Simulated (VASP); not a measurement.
# Si4Cl (P6/mmm) in VASP: further runs

The runs below take Si4Cl through relaxation of cell and atoms, with PBE.

Program: VASP 6.6.1. These are calculated values, not measurements. Logs are shortened: lines on timing, memory, paths and dates and some standing lists are left out, and cuts for length are marked.

## Step 1: The cell of the first run

The structure is hexagonal, space group P6/mmm (No. 191). Conventional cell: a = 3.674 Å, b = 3.674 Å, c = 8.889 Å, α = 90.00°, β = 90.00°, γ = 120.00°. Within 2.8 Å of Si (site symmetry 3m) lie 4 Si at 2.12 to 2.34 Å and 3 Cl at 2.42 Å. Within 3.2 Å of Cl (site symmetry 6/mmm) lie 12 Si at 2.42 Å.

The cell was generated, and may not be a known phase.

## Step 2: Relaxation of cell and atoms, PBE

File INCAR:

```
SYSTEM = Si4Cl
PREC = Accurate
ENCUT = 500
EDIFF = 1E-7
ISMEAR = 0
SIGMA = 0.2
LREAL = .False.
LASPH = .True.
NELM = 120
ALGO = Normal
ISIF = 3
LWAVE = .False.
LCHARG = .False.
GGA = PE
IBRION = 2
NSW = 36
EDIFFG = -0.08
GGA_COMPAT = .False.
NELMIN = 4
```

File KPOINTS:

```
Automatic mesh
0
Gamma
  5 5 2
  0 0 0
```

File POSCAR:

```
Si4Cl
1.0
    3.6737591200      0.0000000000      0.0000000000
   -1.8368795600      3.1815687200      0.0000000000
    0.0000000000      0.0000000000      8.8892165000
Si Cl
4 1
Direct
    0.3333333300      0.6666666700      0.6316066700
    0.6666666700      0.3333333300      0.6316066700
    0.6666666700      0.3333333300      0.3683933300
    0.3333333300      0.6666666700      0.3683933300
    0.0000000000      0.0000000000      0.5000000000
```

Potentials or basis: VASP PAW PBE potentials, release 64 (Si, Cl).

Command:

```sh
> cat potpaw_PBE.64/Si/POTCAR potpaw_PBE.64/Cl/POTCAR > POTCAR
> mpirun -np 1 vasp_std > vasp.out
```

OUTCAR:

```text
SYSTEM = Si4Cl
   PREC = Accurate
   ENCUT = 500
   EDIFF = 1E-7
   ISMEAR = 0
   LREAL = .False.
   LASPH = .True.
   NELM = 120
   ISIF = 3
   GGA = PE
   IBRION = 2
   NSW = 36
   EDIFFG = -0.08
   NELMIN = 4

 ion  position               nearest neighbor table
   1  0.333  0.667  0.632-   2 2.12   2 2.12   2 2.12   4 2.34   5 2.42   5 2.42   5 2.42
   2  0.667  0.333  0.632-   1 2.12   1 2.12   1 2.12   3 2.34   5 2.42   5 2.42   5 2.42
   3  0.667  0.333  0.368-   4 2.12   4 2.12   4 2.12   2 2.34   5 2.42   5 2.42   5 2.42
   4  0.333  0.667  0.368-   3 2.12   3 2.12   3 2.12   1 2.34   5 2.42   5 2.42   5 2.42
   5  0.000  0.000  0.500-   1 2.42   2 2.42   3 2.42   4 2.42   1 2.42   4 2.42   2 2.42   3 2.42
                             2 2.42   3 2.42   1 2.42   4 2.42

  LATTYP: Found a hexagonal cell.
 ALAT       =     3.6737591200
 C/A-ratio  =     2.4196514278

  Lattice vectors:

 A1 = (   3.6737591200,   0.0000000000,   0.0000000000)
 A2 = (  -1.8368795600,   3.1815687200,   0.0000000000)
 A3 = (   0.0000000000,   0.0000000000,   8.8892165000)

Analysis of symmetry for initial positions (statically):
=====================================================================
 Subroutine PRICEL returns:
 Original cell was already a primitive cell.

 Routine SETGRP: Setting up the symmetry group for a
 hexagonal supercell.

 Subroutine GETGRP returns: Found 24 space group operations
 (whereof 24 operations were pure point group operations)
 out of a pool of 24 trial point group operations.

The static configuration has the point symmetry D_6h.

Analysis of symmetry for dynamics (positions and initial velocities):
=====================================================================
 Subroutine PRICEL returns:
 Original cell was already a primitive cell.

 Routine SETGRP: Setting up the symmetry group for a
 hexagonal supercell.

 Subroutine GETGRP returns: Found 24 space group operations
 (whereof 24 operations were pure point group operations)
 out of a pool of 24 trial point group operations.

The dynamic configuration has the point symmetry D_6h.

 Subroutine INISYM returns: Found 24 space group operations
 (whereof 24 operations are pure point group operations),
 and found     1 'primitive' translations

----------------------------------------------------------------------------------------

                                     Primitive cell

  volume of cell :     103.9000

  direct lattice vectors                    reciprocal lattice vectors
     3.673759120  0.000000000  0.000000000     0.272200753  0.157155178  0.000000000
    -1.836879560  3.181568720  0.000000000     0.000000000  0.314310357  0.000000000
     0.000000000  0.000000000  8.889216500     0.000000000  0.000000000  0.112495854

  length of vectors
     3.673759120  3.673759115  8.889216500     0.314310357  0.314310357  0.112495854

  position of ions in fractional coordinates (direct lattice)
     0.333333330  0.666666670  0.631606670
     0.666666670  0.333333330  0.631606670
     0.666666670  0.333333330  0.368393330
     0.333333330  0.666666670  0.368393330
     0.000000000  0.000000000  0.500000000

  ion indices of the primitive-cell ions
   primitive index   ion index
                 1           1
                 2           2
                 3           3
                 4           4
                 5           5

----------------------------------------------------------------------------------------

 KPOINTS: Automatic mesh

Automatic generation of k-mesh.
 Grid dimensions read from file:
 generate k-points for:    5    5    2

 Generating k-lattice:

  Cartesian coordinates                     Fractional coordinates (reciprocal lattice)
     0.054440151  0.031431036  0.000000000     0.200000000 -0.000000000  0.000000000
     0.000000000  0.062862071  0.000000000     0.000000000  0.200000000  0.000000000
     0.000000000  0.000000000  0.056247927     0.000000000  0.000000000  0.500000000

  Length of vectors
     0.062862071  0.062862071  0.056247927

  Shift w.r.t. Gamma in fractional coordinates (k-lattice)
     0.000000000  0.000000000  0.000000000

 Subroutine IBZKPT returns following result:
 ===========================================

 Found     10 irreducible k-points:

 Following reciprocal coordinates:
            Coordinates               Weight
  0.000000  0.000000  0.000000      1.000000
  0.200000 -0.000000  0.000000      6.000000
  0.400000  0.000000  0.000000      6.000000
  0.200000  0.200000  0.000000      6.000000
  0.400000  0.200000  0.000000      6.000000
  0.000000  0.000000  0.500000      1.000000
  0.200000 -0.000000  0.500000      6.000000
  0.400000  0.000000  0.500000      6.000000
  0.200000  0.200000  0.500000      6.000000
  0.400000  0.200000  0.500000      6.000000
   k-points           NKPTS =     10   k-points in BZ     NKDIM =     10   number of bands    NBANDS=     15
   number of dos      NEDOS =    301   number of ions     NIONS =      5
   total plane-waves  NPLWV =  54880
   dimension x,y,z NGX =    28 NGY =   28 NGZ =   70
   dimension x,y,z NGXF=    56 NGYF=   56 NGZF=  140
   ions per type =               4   1
   NGX,Y,Z   is equivalent  to a cutoff of  12.67, 12.67, 13.09 a.u.
   NGXF,Y,Z  is equivalent  to a cutoff of  25.34, 25.34, 26.18 a.u.
 SYSTEM =  Si4Cl
   PREC   = accura    normal or accurate (medium, high low for compatibility)
   ISTART =      0    job   : 0-new  1-cont  2-samecut
   ICHARG =      2    charge: 1-file 2-atom 10-const
   ISPIN  =      1    spin polarized calculation?
   LNONCOLLINEAR =      F non collinear calculations
   LSORBIT =      F    spin-orbit coupling
   LASPH  =      T    aspherical Exc in radial PAW
   ENCUT  =  500.0 eV  36.75 Ry    6.06 a.u.   6.70  6.70 16.21*2*pi/ulx,y,z
   NELM   =    120;   NELMIN=  4; NELMDL= -5     # of ELM steps
   EDIFF  = 0.1E-06   stopping-criterion for ELM
   LREAL  =      F    real-space projection
   EDIFFG = -.8E-01   stopping-criterion for IOM
   NSW    =     36    number of steps for IOM
   IBRION =      2    ionic relax: 0-MD 1-quasi-New 2-CG
   NFREE  =      1    steps in history (QN), initial steepest desc. (CG)
   ISIF   =      3    stress and relaxation
   ISYM   =      2    0-nonsym 1-usesym 2-fastsym
   POTIM  = 0.5000    time-step for ionic-motion
   TEBEG  =    0.0;   TEEND  =   0.0 temperature during run
   PSTRESS=    0.0 pullay stress
   NELECT =      23.0000    total number of electrons
   NUPDOWN=      -1.0000    fix difference up-down
   EMIN   =  10.00;   EMAX   =-10.00  energy-range for DOS
   EFERMI =   0.00;   METHOD = LEGACY
   ISMEAR =     0;   SIGMA  =   0.20  broadening in eV -4-tet -1-fermi 0-gaus
   EFERMI_NEDOS =   21; number of points for ismear=-14 and -15
   IALGO  =     38    algorithm
   IMIX   =      4    mixing-type and parameters
     AMIX     =   0.40;   BMIX     =  1.00
     AMIX_MAG =   1.60;   BMIX_MAG =  1.00
  volume/ion in A,a.u.               =      20.78       140.23
  Fermi-wavevector in a.u.,A,eV,Ry     =   0.990328  1.871448 13.343901  0.980749
  Thomas-Fermi vector in A             =   2.121990
   LORBIT       =      0    0 simple, 1 ext, 2 COOP (PROOUT), +10 PAW based schemes
   GGA     = PE    functional components
   LHFCALC =     F    Hartree Fock is set to
   AEXX    =    0.0000 exact exchange contribution
   IVDW    =     0    specifies the selected vdW correction
   LEPSILON=     F    determine dielectric tensor
   LRPA    =     F    only Hartree local field effects (RPA)
 conjugate gradient relaxation of ions
 non-spin polarized calculation
 Gauss-broadening in eV      SIGMA  =   0.20
  energy-cutoff  :      500.00
  volume of cell :      103.90
 maximum number of plane-waves:      2672
 NGX is ok and might be reduce to    28

--------------------------------------- Ionic step        1  -------------------------------------------

 number of electron      23.0000000 magnetization

 Free energy of the ion-electron system (eV)
  ---------------------------------------------------
  ext. energy  EPLUGINS =         0.00000000
  ---------------------------------------------------
  free energy    TOTEN  =       -13.80306261 eV

  energy without entropy =      -13.77567343  energy(sigma->0) =      -13.78936802

 E-fermi :   5.5133     XC(G=0):  -7.9641

 val. band max:        5.3495568757   @ k =   0.4000   0.2000   0.5000
 cond. band min:       5.7228450394   @ k =   0.4000   0.0000   0.0000
 fundamental gap:      0.3732881637
 Fermi energy:         5.5132859636

 k-point     1 :       0.0000    0.0000    0.0000
  band No.  band energies     occupation
      1     -15.6049      2.00000
      2      -7.4206      2.00000
      3      -4.3955      2.00000
      4      -2.8665      2.00000
      5      -2.8665      2.00000
      6       0.1211      2.00000
      7       1.0249      2.00000
      8       1.0249      2.00000
      9       1.2033      2.00000
     10       3.8740      2.00000
     11       4.3116      2.00000
     12       4.3116      2.00000
     13       6.7248      0.00000
     14       6.7248      0.00000
     15       7.1962      0.00000
[... 182 lines left out ...]
 POSITION                                       TOTAL-FORCE (eV/Angst)
 -----------------------------------------------------------------------------------
     -0.00000      2.12105      5.61449        -0.000000     -0.000000      3.212820
      1.83688      1.06052      5.61449        -0.000000      0.000000      3.212820
      1.83688      1.06052      3.27473         0.000000      0.000000     -3.212820
     -0.00000      2.12105      3.27473         0.000000      0.000000     -3.212820
      0.00000      0.00000      4.44461         0.000000      0.000000     -0.000000
 -----------------------------------------------------------------------------------
    total drift:                               -0.000000     -0.000000     -0.000000

  FREE ENERGIE OF THE ION-ELECTRON SYSTEM (eV)
  ---------------------------------------------------
  free  energy   TOTEN  =       -13.8030626141 eV

  energy  without entropy=      -13.7756734293  energy(sigma->0) =      -13.78936802

--------------------------------------- Ionic step        2  -------------------------------------------

 number of electron      23.0000007 magnetization

 E-fermi :  -0.3252     XC(G=0):  -5.9029

 val. band max:       -0.3554649365   @ k =   0.2000  -0.0000   0.5000
 cond. band min:      -0.0468149537   @ k =   0.2000   0.2000   0.0000
 fundamental gap:      0.3086499828
 Fermi energy:        -0.3251501464

 k-point     1 :       0.0000    0.0000    0.0000
  band No.  band energies     occupation
      1     -14.5903      2.00000
      2      -8.4419      2.00000
      3      -7.7519      2.00000
      4      -4.4846      2.00000
      5      -3.2035      2.00000
      6      -3.2035      2.00000
      7      -3.1124      2.00000
      8      -2.3610      2.00000
      9      -2.0652      2.00000
     10      -1.5734      2.00000
     11      -1.5734      2.00000
     12      -0.5837      1.93253
     13      -0.5837      1.93253
     14       1.2525      0.00000
     15       2.4853      0.00000
[... 377 lines left out ...]
 POSITION                                       TOTAL-FORCE (eV/Angst)
 -----------------------------------------------------------------------------------
     -0.00000      2.55743      5.76249        -0.000000      0.000000     -0.078135
      2.21480      1.27871      5.76249         0.000000      0.000000     -0.078135
      2.21480      1.27871      3.29184         0.000000     -0.000000      0.078135
     -0.00000      2.55743      3.29184        -0.000000     -0.000000      0.078135
     -0.00000     -0.00000      4.52717         0.000000     -0.000000      0.000000
 -----------------------------------------------------------------------------------
    total drift:                                0.000000      0.000000     -0.000000

  FREE ENERGIE OF THE ION-ELECTRON SYSTEM (eV)
  ---------------------------------------------------
  free  energy   TOTEN  =       -20.5678987363 eV

  energy  without entropy=      -20.4701407751  energy(sigma->0) =      -20.51901976

--------------------------------------- Ionic step        8  -------------------------------------------

 number of electron      23.0000006 magnetization

 Free energy of the ion-electron system (eV)
  ---------------------------------------------------
  ext. energy  EPLUGINS =         0.00000000
  ---------------------------------------------------
  free energy    TOTEN  =       -20.57278880 eV

  energy without entropy =      -20.47166653  energy(sigma->0) =      -20.52222766

 E-fermi :   1.7287     XC(G=0):  -6.9612

 val. band max:        1.7277924462   @ k =   0.4000   0.2000   0.5000
 cond. band min:       1.7375981503   @ k =   0.4000   0.2000   0.0000
 fundamental gap:      0.0098057041
 Fermi energy:         1.7286679430

 k-point     1 :       0.0000    0.0000    0.0000
  band No.  band energies     occupation
      1     -14.5850      2.00000
      2      -7.4212      2.00000
      3      -6.8270      2.00000
      4      -3.2181      2.00000
      5      -3.2181      2.00000
      6      -1.8162      2.00000
      7      -1.1287      2.00000
      8      -0.8704      2.00000
      9      -0.7603      2.00000
     10      -0.7603      2.00000
     11       1.6280      1.52330
     12       1.6280      1.52330
     13       1.9539      0.11127
     14       4.4023      0.00000
     15       4.7418      0.00000
[... 182 lines left out ...]
 POSITION                                       TOTAL-FORCE (eV/Angst)
 -----------------------------------------------------------------------------------
     -0.00000      2.56639      5.70067        -0.000000      0.000000      0.013108
      2.22256      1.28319      5.70067         0.000000     -0.000000      0.013108
      2.22256      1.28319      3.26922         0.000000      0.000000     -0.013108
     -0.00000      2.56639      3.26922        -0.000000      0.000000     -0.013108
      2.22256      3.84958      4.48494         0.000000     -0.000000      0.000000
 -----------------------------------------------------------------------------------
    total drift:                                0.000000      0.000000      0.000000

  FREE ENERGIE OF THE ION-ELECTRON SYSTEM (eV)
  ---------------------------------------------------
  free  energy   TOTEN  =       -20.5727887963 eV

  energy  without entropy=      -20.4716665258  energy(sigma->0) =      -20.52222766

 reached required accuracy - stopping structural energy minimisation
```

It took 1.8 min on 1 thread of Intel Xeon 8481C, shared host; peak memory 0.22 GiB.

What came out:

- Free energy: -20.5728 eV
- Relaxed cell: a = 4.445 Å, b = 4.445 Å, c = 8.970 Å, α = 90.00°, β = 90.00°, γ = 120.00°
- Space group after relaxing (to 0.1 Å): P6/mmm (No. 191)
- Energy gained by relaxing: 1353.9 meV/atom
- Ionic steps: 8
- Pressure after relaxing: 0.2 GPa
- Largest force after relaxing: 0.013 eV/Å
- Band gap on the k mesh: zero (an odd number of electrons rules out a gap without spin polarisation)

Forces on the atoms (eV/Å):
```
Si   0.000  0.000  0.013
Si   0.000  0.000  0.013
Si   0.000  0.000 -0.013
Si   0.000  0.000 -0.013
Cl   0.000  0.000  0.000
```

Stress tensor (GPa, compression positive):
```
0.31 0.00 0.00
0.00 0.31 0.00
0.00 0.00 0.02
```

Step by step:
```csv
step,energy change (eV),largest force (eV/Å),pressure (GPa),volume (Å³)
1,0.0000,3.2128,49.14,103.90
2,-3.9119,1.2470,-6.94,229.40
3,-6.6068,0.5577,-0.78,157.91
4,-6.6108,0.5412,-0.53,156.69
5,-6.6123,0.5222,-0.27,155.50
6,-6.7203,0.3164,-0.28,154.70
7,-6.7648,0.0781,0.01,153.86
8,-6.7697,0.0131,0.21,153.49
```

Final structure:
```cif
data_structure
_symmetry_space_group_name_H-M 'P 1'
_symmetry_Int_Tables_number 1
_cell_length_a 4.4451
_cell_length_b 4.4451
_cell_length_c 8.9699
_cell_angle_alpha 90.000
_cell_angle_beta 90.000
_cell_angle_gamma 120.000
_cell_volume 153.49
loop_
_atom_site_label
_atom_site_type_symbol
_atom_site_fract_x
_atom_site_fract_y
_atom_site_fract_z
_atom_site_occupancy
Si1 Si 0.33333 0.66667 0.63553 1
Si2 Si 0.66667 0.33333 0.63553 1
Si3 Si 0.66667 0.33333 0.36447 1
Si4 Si 0.33333 0.66667 0.36447 1
Cl1 Cl 0.00000 0.00000 0.50000 1
```

Caveat: the k points lie up to 0.35 Å⁻¹ apart in the final cell, too coarse for converged energies and pressures of a metal; the volume moved by over 15 % at a fixed basis, so the end points are rough; the relaxation moved the vacuum too, so the length across it says nothing of the material; an odd number of electrons without spin polarisation forces a metal; a magnetic or distorted state may lie lower.

(Continued in part 2 of 2.)

The gap in the log of VASP goes by the Fermi energy; the results here count the filled bands.